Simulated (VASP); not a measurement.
# Al3HRu4 in VASP: single point with PBEsol

Aim: the single point of Al3HRu4 with PBEsol.

Program: VASP 6.6.1. These are calculated values, not measurements. Logs are shortened: lines on timing, memory, paths and dates and some standing lists are left out, and cuts for length are marked.

## 1. The cell of the first run

The cell holds a slab with vacuum, 8 atoms: a = 2.976 Å, b = 2.976 Å, c = 27.929 Å, α = 90.00°, β = 90.00°, γ = 90.00°.

## 2. Single point, PBEsol

Input file INCAR:

```
SYSTEM = Al3HRu4
  ALGO = Fast
  DIPOL = 0.5 0.5 0.487
  EDIFF = 1E-6
  ENCUT = 520
  GGA = PS
  IDIPOL = 3
  ISIF = 2
  ISMEAR = 0
  LASPH = .TRUE.
  LCHARG = .FALSE.
  LDIPOL = .TRUE.
  LREAL = .FALSE.
  LWAVE = .FALSE.
  NBANDS = 43
  NELM = 60
  PREC = Accurate
  SIGMA = 0.1
```

Input file KPOINTS:

```
k-points
0
G
  10 10 1
  0 0 0
```

Input file POSCAR:

```
Al3HRu4
1.0
    2.9764078218      0.0000000000      0.0000000000
    0.0000000000      2.9764078218      0.0000000000
    0.0000000000      0.0000000000     27.9292234653
Ru Al H
4 3 1
Direct
    0.5000000000      0.5000000000      0.3043407207
    0.5000000000      0.5000000000      0.4109103798
    0.5000000000      0.5000000000      0.5159073996
    0.5000000000      0.5000000000      0.6211691704
    0.0000000000      0.0000000000      0.3576255503
    0.0000000000      0.0000000000      0.4635446716
    0.0000000000      0.0000000000      0.5697003103
    0.0000000000      0.5000000000      0.6543815148
```

Potentials or basis: VASP PAW PBE potentials, release 64 (Ru_pv, Al, H).

Launch:

```console
> cat potpaw_PBE.64/Ru_pv/POTCAR potpaw_PBE.64/Al/POTCAR potpaw_PBE.64/H/POTCAR > POTCAR
> mpirun -np 1 vasp_std > vasp.out
```

OUTCAR:

```text
SYSTEM = Al3HRu4
   EDIFF = 1E-6
   ENCUT = 520
   GGA = PS
   ISIF = 2
   ISMEAR = 0
   LASPH = .TRUE.
   LREAL = .FALSE.
   NELM = 60
   PREC = Accurate

 ion  position               nearest neighbor table
   1  0.500  0.500  0.304-   5 2.58   5 2.58   5 2.58   5 2.58   2 2.98
   2  0.500  0.500  0.411-   6 2.57   6 2.57   6 2.57   6 2.57   5 2.58   5 2.58   5 2.58   5 2.58
                             3 2.93   1 2.98
   3  0.500  0.500  0.516-   6 2.56   6 2.56   6 2.56   6 2.56   7 2.59   7 2.59   7 2.59   7 2.59
                             2 2.93   4 2.94
   4  0.500  0.500  0.621-   8 1.75   8 1.75   7 2.55   7 2.55   7 2.55   7 2.55   3 2.94
   5  0.000  0.000  0.358-   2 2.58   2 2.58   2 2.58   2 2.58   1 2.58   1 2.58   1 2.58   1 2.58
                             6 2.96
   6  0.000  0.000  0.464-   3 2.56   3 2.56   3 2.56   3 2.56   2 2.57   2 2.57   2 2.57   2 2.57
                             5 2.96   7 2.96
   7  0.000  0.000  0.570-   4 2.55   4 2.55   4 2.55   4 2.55   3 2.59   3 2.59   3 2.59   3 2.59
                             6 2.96
   8  0.000  0.500  0.654-   4 1.75   4 1.75

  LATTYP: Found a simple tetragonal cell.
 ALAT       =     2.9764078218
 C/A-ratio  =     9.3835338225

  Lattice vectors:

 A1 = (   2.9764078218,   0.0000000000,   0.0000000000)
 A2 = (   0.0000000000,   2.9764078218,   0.0000000000)
 A3 = (   0.0000000000,   0.0000000000,  27.9292234653)

Analysis of symmetry for initial positions (statically):
=====================================================================
 Subroutine PRICEL returns:
 Original cell was already a primitive cell.

 Routine SETGRP: Setting up the symmetry group for a
 simple tetragonal supercell.

 Subroutine GETGRP returns: Found  4 space group operations
 (whereof  4 operations were pure point group operations)
 out of a pool of 16 trial point group operations.

The static configuration has the point symmetry C_2v.

Analysis of symmetry for dynamics (positions and initial velocities):
=====================================================================
 Subroutine PRICEL returns:
 Original cell was already a primitive cell.

 Routine SETGRP: Setting up the symmetry group for a
 simple tetragonal supercell.

 Subroutine GETGRP returns: Found  4 space group operations
 (whereof  4 operations were pure point group operations)
 out of a pool of 16 trial point group operations.

The dynamic configuration has the point symmetry C_2v.

 Subroutine INISYM returns: Found  4 space group operations
 (whereof  4 operations are pure point group operations),
 and found     1 'primitive' translations

----------------------------------------------------------------------------------------

                                     Primitive cell

  volume of cell :     247.4251

  direct lattice vectors                    reciprocal lattice vectors
     2.976407822  0.000000000  0.000000000     0.335975464  0.000000000  0.000000000
     0.000000000  2.976407822  0.000000000     0.000000000  0.335975464  0.000000000
     0.000000000  0.000000000 27.929223465     0.000000000  0.000000000  0.035804791

  length of vectors
     2.976407822  2.976407822 27.929223465     0.335975464  0.335975464  0.035804791

  position of ions in fractional coordinates (direct lattice)
     0.500000000  0.500000000  0.304340721
     0.500000000  0.500000000  0.410910380
     0.500000000  0.500000000  0.515907400
     0.500000000  0.500000000  0.621169170
     0.000000000  0.000000000  0.357625550
     0.000000000  0.000000000  0.463544672
     0.000000000  0.000000000  0.569700310
     0.000000000  0.500000000  0.654381515

  ion indices of the primitive-cell ions
   primitive index   ion index
                 1           1
                 2           2
                 3           3
                 4           4
                 5           5
                 6           6
                 7           7
                 8           8

----------------------------------------------------------------------------------------

 KPOINTS: k-points

Automatic generation of k-mesh.
 Grid dimensions read from file:
 generate k-points for:   10   10    1

 Generating k-lattice:

  Cartesian coordinates                     Fractional coordinates (reciprocal lattice)
     0.033597546  0.000000000  0.000000000     0.100000000  0.000000000  0.000000000
     0.000000000  0.033597546  0.000000000     0.000000000  0.100000000  0.000000000
     0.000000000  0.000000000  0.035804791     0.000000000  0.000000000  1.000000000

  Length of vectors
     0.033597546  0.033597546  0.035804791

  Shift w.r.t. Gamma in fractional coordinates (k-lattice)
     0.000000000  0.000000000  0.000000000

 Subroutine IBZKPT returns following result:
 ===========================================

 Found     36 irreducible k-points:

 Following reciprocal coordinates:
            Coordinates               Weight
  0.000000  0.000000  0.000000      1.000000
  0.100000  0.000000  0.000000      2.000000
  0.000000  0.100000  0.000000      2.000000
  0.200000  0.000000  0.000000      2.000000
  0.000000  0.200000  0.000000      2.000000
  0.300000  0.000000  0.000000      2.000000
[... 16 lines left out ...]
 -0.200000  0.300000  0.000000      4.000000
  0.400000  0.200000  0.000000      4.000000
 [... further k-points ...]
   k-points           NKPTS =     36   k-points in BZ     NKDIM =     36   number of bands    NBANDS=     43
   number of dos      NEDOS =    301   number of ions     NIONS =      8
   total plane-waves  NPLWV = 120960
   dimension x,y,z NGX =    24 NGY =   24 NGZ =  210
   dimension x,y,z NGXF=    48 NGYF=   48 NGZF=  420
   ions per type =               4   3   1
   NGX,Y,Z   is equivalent  to a cutoff of  13.41, 13.41, 12.50 a.u.
   NGXF,Y,Z  is equivalent  to a cutoff of  26.81, 26.81, 25.00 a.u.
 SYSTEM =  Al3HRu4
   PREC   = accura    normal or accurate (medium, high low for compatibility)
   ISTART =      0    job   : 0-new  1-cont  2-samecut
   ICHARG =      2    charge: 1-file 2-atom 10-const
   ISPIN  =      1    spin polarized calculation?
   LNONCOLLINEAR =      F non collinear calculations
   LSORBIT =      F    spin-orbit coupling
   LASPH  =      T    aspherical Exc in radial PAW
   ENCUT  =  520.0 eV  38.22 Ry    6.18 a.u.   5.53  5.53 51.93*2*pi/ulx,y,z
   NELM   =     60;   NELMIN=  2; NELMDL= -5     # of ELM steps
   EDIFF  = 0.1E-05   stopping-criterion for ELM
   LREAL  =      F    real-space projection
   EDIFFG = 0.1E-04   stopping-criterion for IOM
   NSW    =      0    number of steps for IOM
   IBRION =     -1    ionic relax: 0-MD 1-quasi-New 2-CG
   NFREE  =      0    steps in history (QN), initial steepest desc. (CG)
   ISIF   =      2    stress and relaxation
   ISYM   =      2    0-nonsym 1-usesym 2-fastsym
   POTIM  = 0.5000    time-step for ionic-motion
   TEBEG  =    0.0;   TEEND  =   0.0 temperature during run
   PSTRESS=    0.0 pullay stress
   NELECT =      66.0000    total number of electrons
   NUPDOWN=      -1.0000    fix difference up-down
   EMIN   =  10.00;   EMAX   =-10.00  energy-range for DOS
   EFERMI =   0.00;   METHOD = LEGACY
   ISMEAR =     0;   SIGMA  =   0.10  broadening in eV -4-tet -1-fermi 0-gaus
   EFERMI_NEDOS =   21; number of points for ismear=-14 and -15
   IALGO  =     68    algorithm
   IMIX   =      4    mixing-type and parameters
     AMIX     =   0.40;   BMIX     =  1.00
     AMIX_MAG =   1.60;   BMIX_MAG =  1.00
  volume/ion in A,a.u.               =      30.93       208.71
  Fermi-wavevector in a.u.,A,eV,Ry     =   1.053841  1.991470 15.110356  1.110580
  Thomas-Fermi vector in A             =   2.188978
   LORBIT       =      0    0 simple, 1 ext, 2 COOP (PROOUT), +10 PAW based schemes
   GGA     = PS    functional components
   LHFCALC =     F    Hartree Fock is set to
   AEXX    =    0.0000 exact exchange contribution
   IVDW    =     0    specifies the selected vdW correction
   LEPSILON=     F    determine dielectric tensor
   LRPA    =     F    only Hartree local field effects (RPA)
 non-spin polarized calculation
 RMM-DIIS sequential band-by-band and
 Gauss-broadening in eV      SIGMA  =   0.10
  energy-cutoff  :      520.00
  volume of cell :      247.43
 maximum number of plane-waves:      6727
 NGX is ok and might be reduce to    24

 dipolmoment           0.000000      0.000000     -0.002327 electrons x Angstroem

 number of electron      65.9999987 magnetization

 dipolmoment           0.000000      0.000000      0.047078 electrons x Angstroem

 Free energy of the ion-electron system (eV)
  ---------------------------------------------------
  ext. energy  EPLUGINS =         0.00000000
  ---------------------------------------------------
  free energy    TOTEN  =       -56.43905939 eV

  energy without entropy =      -56.40067467  energy(sigma->0) =      -56.41986703

 E-fermi :   1.0943     XC(G=0):  -5.7189

 val. band max:        1.0826129732   @ k =   0.2000   0.0000   0.0000
 cond. band min:       1.0969094598   @ k =   0.1000   0.0000   0.0000
 fundamental gap:      0.0142964866
 Fermi energy:         1.0942811602

 k-point     1 :       0.0000    0.0000    0.0000
  band No.  band energies     occupation
      1     -40.9279      2.00000
      2     -40.8720      2.00000
      3     -40.8520      2.00000
      4     -40.7385      2.00000
      5     -40.6922      2.00000
      6     -40.6882      2.00000
[... 35 lines left out ...]
     42       7.8508      0.00000
     43       9.0026      0.00000

 k-point     2 :       0.1000    0.0000    0.0000
  band No.  band energies     occupation
      1     -40.9252      2.00000
      2     -40.8947      2.00000
      3     -40.8494      2.00000
      4     -40.7364      2.00000
      5     -40.7134      2.00000
      6     -40.6863      2.00000
[... 35 lines left out ...]
     42       8.2235      0.00000
     43       8.2874      0.00000

 k-point     3 :       0.0000    0.1000    0.0000
  band No.  band energies     occupation
      1     -40.9253      2.00000
      2     -40.8704      2.00000
      3     -40.8499      2.00000
      4     -40.7366      2.00000
      5     -40.7095      2.00000
      6     -40.6969      2.00000
[... 35 lines left out ...]
     42       8.2095      0.00000
     43       8.2575      0.00000

 k-point     4 :       0.2000    0.0000    0.0000
  band No.  band energies     occupation
      1     -40.9535      2.00000
      2     -40.9183      2.00000
      3     -40.8427      2.00000
      4     -40.7688      2.00000
      5     -40.7307      2.00000
      6     -40.7180      2.00000
[... 863 lines left out ...]
     42       7.2816      0.00000
     43       7.5239      0.00000

 k-point    23 :      -0.2000    0.3000    0.0000
  band No.  band energies     occupation
      1     -40.9410      2.00000
      2     -40.9015      2.00000
      3     -40.8285      2.00000
      4     -40.8251      2.00000
      5     -40.8101      2.00000
      6     -40.7543      2.00000
[... 35 lines left out ...]
     42       7.3884      0.00000
     43       7.5298      0.00000

 k-point    24 :       0.4000    0.2000    0.0000
  band No.  band energies     occupation
      1     -41.0755      2.00000
      2     -40.8946      2.00000
      3     -40.8819      2.00000
      4     -40.8307      2.00000
      5     -40.8202      2.00000
      6     -40.7596      2.00000
[... 35 lines left out ...]
     42       7.1918      0.00000
     43       7.6754      0.00000

 [... further k-points ...]

------------------------ aborting loop because EDIFF is reached ----------------------------------------

 vacuum level on the upper side and lower side of the slab       (xc-potential included)         0.359        -0.526

  FORCE on cell =-STRESS in cart. coord.  units (eV):
  Direction    XX          YY          ZZ          XY          YZ          ZX
  --------------------------------------------------------------------------------------
  -------------------------------------------------------------------------------------
  Total       -5.0816049     -4.0173491     -1.4858991      0.0000000      0.0000000      0.0000000
  in kB      -32.9054432    -26.0139570     -9.6217964      0.0000000      0.0000000      0.0000000
  external PRESSURE =     -22.8470655 kB  Pullay stress =       0.0000000 kB

 VOLUME and BASIS-vectors are now :
 -----------------------------------------------------------------------------
  energy-cutoff  :      520.00
  volume of cell :      247.43
      direct lattice vectors                 reciprocal lattice vectors
     2.976407822  0.000000000  0.000000000     0.335975464  0.000000000  0.000000000
     0.000000000  2.976407822  0.000000000     0.000000000  0.335975464  0.000000000
     0.000000000  0.000000000 27.929223465     0.000000000  0.000000000  0.035804791

 POSITION                                       TOTAL-FORCE (eV/Angst)
 -----------------------------------------------------------------------------------
      1.48820      1.48820      8.50000         0.000000      0.000000      0.676175
      1.48820      1.48820     11.47641         0.000000      0.000000     -0.335140
      1.48820      1.48820     14.40889         0.000000      0.000000      0.002155
      1.48820      1.48820     17.34877         0.000000      0.000000      0.014555
      0.00000      0.00000      9.98820         0.000000      0.000000     -0.359055
      0.00000      0.00000     12.94644         0.000000      0.000000      0.014467
      0.00000      0.00000     15.91129         0.000000      0.000000     -0.014421
      0.00000      1.48820     18.27637         0.000000      0.000000      0.001264
 -----------------------------------------------------------------------------------
    total drift:                                0.000000     -0.000000      0.001037

  FREE ENERGIE OF THE ION-ELECTRON SYSTEM (eV)
  ---------------------------------------------------
  free  energy   TOTEN  =       -56.4390593864 eV

  energy  without entropy=      -56.4006746732  energy(sigma->0) =      -56.41986703

 vacuum level on the upper side and lower side of the slab         6.481         5.576
```

Wall time 23 min (1 thread of Oxide Virtual Turin-like, shared host); peak memory 0.51 GiB.

What came out:

```yaml
Free_energy: -56.4391 eV
Largest_force: 0.676 eV/Å
Band_gap_on_the_k_mesh: zero (bands 33 and 34 overlap by 2.00 eV)
```

Forces in eV/Å, atoms in the order of the input:
```
Ru   0.000  0.000  0.676
Ru   0.000  0.000 -0.335
Ru   0.000  0.000  0.002
Ru   0.000  0.000  0.015
Al   0.000  0.000 -0.359
Al   0.000  0.000  0.014
Al   0.000  0.000 -0.014
H    0.000  0.000  0.001
```

Levels at points of the mesh, in eV from the Fermi level:
```csv
k point,band 29,band 30,band 31,band 32,band 33,band 34,band 35,band 36,band 37,band 38
"(0.00, 0.00, 0.00)",-0.32,-0.13,-0.05,0.14,0.18,0.21,0.31,0.51,0.68,2.71
"(0.50, 0.00, 0.00)",-1.09,-1.01,-0.74,-0.50,-0.02,0.16,0.45,0.99,1.26,2.07
"(0.00, 0.50, 0.00)",-0.91,-0.74,-0.65,-0.26,-0.18,-0.03,-0.01,0.39,1.14,1.97
"(0.50, 0.50, 0.00)",0.37,1.03,1.24,1.45,1.53,1.59,1.77,2.17,2.79,3.44
```

Caveat: the PAW data sets were made with another functional, which shifts forces and pressure a little.
